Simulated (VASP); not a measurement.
# BWO3 (R-3c) in VASP: single point with PBE

Aim: the single point of BWO3 with PBE.

Program: VASP 6.6.1. These are calculated values, not measurements. Logs are shortened: lines on timing, memory, paths and dates and some standing lists are left out, and cuts for length are marked.

**1. The cell of the first run**

The structure is trigonal, space group R-3c (No. 167). The conventional cell has a = 4.688 Å, b = 4.688 Å, c = 14.721 Å, α = 90.00°, β = 90.00°, γ = 120.00°. Within 1.8 Å of O (site symmetry 2) lie 1 B at 1.38 Å. Within 2.7 Å of W (site symmetry -3) lie 6 O at 2.06 Å. B (site symmetry 32) has 3 O at 1.38 Å within 1.8 Å.

**2. Single point, PBE**

INCAR reads:

```
SYSTEM = BWO3
PREC = Accurate
ENCUT = 600
EDIFF = 1E-6
ISMEAR = -1
SIGMA = 0.1
LREAL = .FALSE.
LASPH = .TRUE.
NELM = 120
ALGO = Normal
ISIF = 2
LWAVE = .FALSE.
LCHARG = .FALSE.
GGA = PE
NBANDS = 46
GGA_COMPAT = .FALSE.
```

KPOINTS reads:

```
regular mesh
0
G
  5 5 5
  0 0 0
```

POSCAR reads:

```
BWO3
1.0
    2.3439350642      4.0598146208      0.0000012410
   -2.3439350642      4.0598146208      0.0000012410
   -2.3439350642      1.3532700403      4.9069564137
O W B
6 2 2
Direct
    0.9554568045      0.5000000000      0.7500000000
    0.5445431955      0.2054568045      0.7500000000
    0.2500000000      0.7945431955      0.7500000000
    0.0445431955      0.5000000000      0.2500000000
    0.4554568045      0.7945431955      0.2500000000
    0.7500000000      0.2054568045      0.2500000000
    0.0000000000      0.0000000000      0.0000000000
    0.5000000000      0.0000000000      0.5000000000
    0.2500000000      0.5000000000      0.7500000000
    0.7500000000      0.5000000000      0.2500000000
```

Potentials or basis: VASP PAW PBE potentials, release 64 (O, W_sv, B).

Launch:

```console
$ cat potpaw_PBE.64/O/POTCAR potpaw_PBE.64/W_sv/POTCAR potpaw_PBE.64/B/POTCAR > POTCAR
$ mpirun -np 1 vasp_std > vasp.out
```

OUTCAR:

```text
SYSTEM = BWO3
   PREC = Accurate
   ENCUT = 600
   EDIFF = 1E-6
   ISMEAR = -1
   LREAL = .FALSE.
   LASPH = .TRUE.
   NELM = 120
   ISIF = 2
   GGA = PE

 ion  position               nearest neighbor table
   1  0.955  0.500  0.750-   9 1.38   7 2.06   8 2.06
   2  0.545  0.205  0.750-   9 1.38   8 2.06   7 2.06
   3  0.250  0.795  0.750-   9 1.38   8 2.06   7 2.06
   4  0.045  0.500  0.250-  10 1.38   7 2.06   8 2.06
   5  0.455  0.795  0.250-  10 1.38   8 2.06   7 2.06
   6  0.750  0.205  0.250-  10 1.38   8 2.06   7 2.06
   7  0.000  0.000  0.000-   2 2.06   5 2.06   1 2.06   4 2.06   6 2.06   3 2.06
   8  0.500  0.000  0.500-   2 2.06   5 2.06   3 2.06   6 2.06   4 2.06   1 2.06
   9  0.250  0.500  0.750-   1 1.38   3 1.38   2 1.38
  10  0.750  0.500  0.250-   4 1.38   6 1.38   5 1.38

  LATTYP: Found a trigonal (rhomboedric) cell.
 ALAT       =     5.6038908477
 COS(alpha) =     0.6501017161

  Lattice vectors:

 A1 = (  -2.3439350642,   1.3532700403,   4.9069564137)
 A2 = (   0.0000000000,  -2.7065445805,   4.9069551727)
 A3 = (   2.3439350642,   1.3532700403,   4.9069564137)

Analysis of symmetry for initial positions (statically):
=====================================================================
 Subroutine PRICEL returns:
 Original cell was already a primitive cell.

 Routine SETGRP: Setting up the symmetry group for a
 trigonal (rhombohedral) supercell.

 Subroutine GETGRP returns: Found 12 space group operations
 (whereof  6 operations were pure point group operations)
 out of a pool of 12 trial point group operations.

The static configuration has the point symmetry S_6 .
 The point group associated with its full space group is D_3d.

Analysis of symmetry for dynamics (positions and initial velocities):
=====================================================================
 Subroutine PRICEL returns:
 Original cell was already a primitive cell.

 Routine SETGRP: Setting up the symmetry group for a
 trigonal (rhombohedral) supercell.

 Subroutine GETGRP returns: Found 12 space group operations
 (whereof  6 operations were pure point group operations)
 out of a pool of 12 trial point group operations.

The dynamic configuration has the point symmetry S_6 .
 The point group associated with its full space group is D_3d.

 Subroutine INISYM returns: Found 12 space group operations
[... 112 lines left out ...]
   NFREE  =      0    steps in history (QN), initial steepest desc. (CG)
   ISIF   =      2    stress and relaxation
   ISYM   =      2    0-nonsym 1-usesym 2-fastsym
   POTIM  = 0.5000    time-step for ionic-motion
   TEBEG  =    0.0;   TEEND  =   0.0 temperature during run
   PSTRESS=    0.0 pullay stress
   NELECT =      70.0000    total number of electrons
   NUPDOWN=      -1.0000    fix difference up-down
   EMIN   =  10.00;   EMAX   =-10.00  energy-range for DOS
   EFERMI =   0.00;   METHOD = LEGACY
   ISMEAR =    -1;   SIGMA  =   0.10  broadening in eV -4-tet -1-fermi 0-gaus
   EFERMI_NEDOS =   21; number of points for ismear=-14 and -15
   IALGO  =     38    algorithm
   IMIX   =      4    mixing-type and parameters
     AMIX     =   0.40;   BMIX     =  1.00
     AMIX_MAG =   1.60;   BMIX_MAG =  1.00
  volume/ion in A,a.u.               =       9.34        63.02
  Fermi-wavevector in a.u.,A,eV,Ry     =   1.487109  2.810229 30.089200  2.211494
  Thomas-Fermi vector in A             =   2.600311
   LORBIT       =      0    0 simple, 1 ext, 2 COOP (PROOUT), +10 PAW based schemes
   GGA     = PE    functional components
   LHFCALC =     F    Hartree Fock is set to
   AEXX    =    0.0000 exact exchange contribution
   IVDW    =     0    specifies the selected vdW correction
   LEPSILON=     F    determine dielectric tensor
   LRPA    =     F    only Hartree local field effects (RPA)
 non-spin polarized calculation
  energy-cutoff  :      600.00
  volume of cell :       93.39
 maximum number of plane-waves:      3157
 NGX is ok and might be reduce to    40

 number of electron      70.0000008 magnetization

 Free energy of the ion-electron system (eV)
  ---------------------------------------------------
  ext. energy  EPLUGINS =         0.00000000
  ---------------------------------------------------
  free energy    TOTEN  =       -83.94214686 eV

  energy without entropy =      -83.66329405  energy(sigma->0) =      -83.80272046

 E-fermi :   8.7260     XC(G=0): -11.9819

 val. band max:        8.7194103199   @ k =  -0.4000   0.2000   0.0000
 cond. band min:       8.7682902518   @ k =  -0.2000   0.2000   0.0000
 fundamental gap:      0.0488799318
 Fermi energy:         8.7259916783

 k-point     1 :       0.0000    0.0000    0.0000
  band No.  band energies     occupation
      1     -66.3216      2.00000
      2     -66.3176      2.00000
      3     -30.8879      2.00000
      4     -30.7707      2.00000
      5     -30.6438      2.00000
      6     -30.6438      2.00000
[... 920 lines left out ...]
     45      14.0079      0.00000
     46      14.3207      0.00000

------------------------ aborting loop because EDIFF is reached ----------------------------------------

  FORCE on cell =-STRESS in cart. coord.  units (eV):
  Direction    XX          YY          ZZ          XY          YZ          ZX
  --------------------------------------------------------------------------------------
  -------------------------------------------------------------------------------------
  Total        9.4902304      9.4902304      7.4908960      0.0000000      0.0000006     -0.0000000
  in kB      162.8146202    162.8146202    128.5139907      0.0000000      0.0000105     -0.0000000
  external PRESSURE =     151.3810770 kB  Pullay stress =       0.0000000 kB

 VOLUME and BASIS-vectors are now :
 -----------------------------------------------------------------------------
  energy-cutoff  :      600.00
  volume of cell :       93.39
      direct lattice vectors                 reciprocal lattice vectors
     2.343935064  4.059814621  0.000001241     0.213316490  0.123158312  0.067930815
    -2.343935064  4.059814621  0.000001241    -0.213316490  0.123158374 -0.135861516
    -2.343935064  1.353270040  4.906956414     0.000000000 -0.000000062  0.203792331

 POSITION                                       TOTAL-FORCE (eV/Angst)
 -----------------------------------------------------------------------------------
     -0.69039      6.92384      3.68022         0.001592      0.002758      0.000000
     -0.96315      4.05981      3.68022        -0.003185     -0.000000      0.000000
     -3.03433      5.25560      3.68022         0.001592     -0.002758     -0.000000
     -1.65354      2.54906      1.22674        -0.001592     -0.002758     -0.000000
     -1.38078      5.41309      1.22674         0.003185      0.000000     -0.000000
      0.69039      4.21730      1.22674        -0.001592      0.002758      0.000000
      0.00000      0.00000      0.00000         0.000000      0.000000      0.000000
      0.00000      2.70654      2.45348         0.000000      0.000000      0.000000
     -2.34394      4.05981      3.68022         0.000000      0.000000     -0.000000
      0.00000      5.41309      1.22674         0.000000      0.000000     -0.000000
 -----------------------------------------------------------------------------------
    total drift:                                0.000000      0.000000      0.000000

  FREE ENERGIE OF THE ION-ELECTRON SYSTEM (eV)
  ---------------------------------------------------
  free  energy   TOTEN  =       -83.9421468573 eV

  energy  without entropy=      -83.6632940527  energy(sigma->0) =      -83.80272046
```

stdout:

```text
POSCAR found type information on POSCAR O W B
 POSCAR found :  3 types and      10 ions
 scaLAPACK will be used
 LDA part: xc-table for (Slater+PW92), standard interpolation
 POSCAR, INCAR and KPOINTS ok, starting setup
 FFT: planning ... GRIDC
 FFT: planning ... GRID_SOFT
 FFT: planning ... GRID
 WAVECAR not read
 entering main loop
```

Run time: 2.6 min. Hardware: 1 thread of Intel Xeon (Emerald Rapids), shared host; peak memory 0.3 GiB.

Results:

| Item | Value |
| --- | --- |
| Free energy | -83.9421 eV |
| Pressure | 15.1 GPa |
| Largest force | 0.003 eV/Å |
| Band gap on the k mesh | zero (bands 35 and 36 overlap by 0.31 eV) |

Forces on the atoms (eV/Å):
```
O    0.002  0.003  0.000
O   -0.003  0.000  0.000
O    0.002 -0.003  0.000
O   -0.002 -0.003  0.000
O    0.003  0.000  0.000
O   -0.002  0.003  0.000
W    0.000  0.000  0.000
W    0.000  0.000  0.000
B    0.000  0.000  0.000
B    0.000  0.000  0.000
```

Stress tensor (GPa, compression positive):
```
16.28  0.00  0.00
 0.00 16.28  0.00
 0.00  0.00 12.85
```

Levels at points of the mesh, in eV from the Fermi level:
```
           k point  band 32  band 33  band 34  band 35  band 36  band 37  band 38  band 39
(0.00, 0.00, 0.00)    -5.00    -0.33    -0.25    -0.25     0.19     0.19     1.11     1.72
```

Caveat: the cell stands under pressure; spin-orbit coupling is left out, which moves the levels of the heavy elements.

The gap in the log of VASP goes by the Fermi energy; the results here count the filled bands.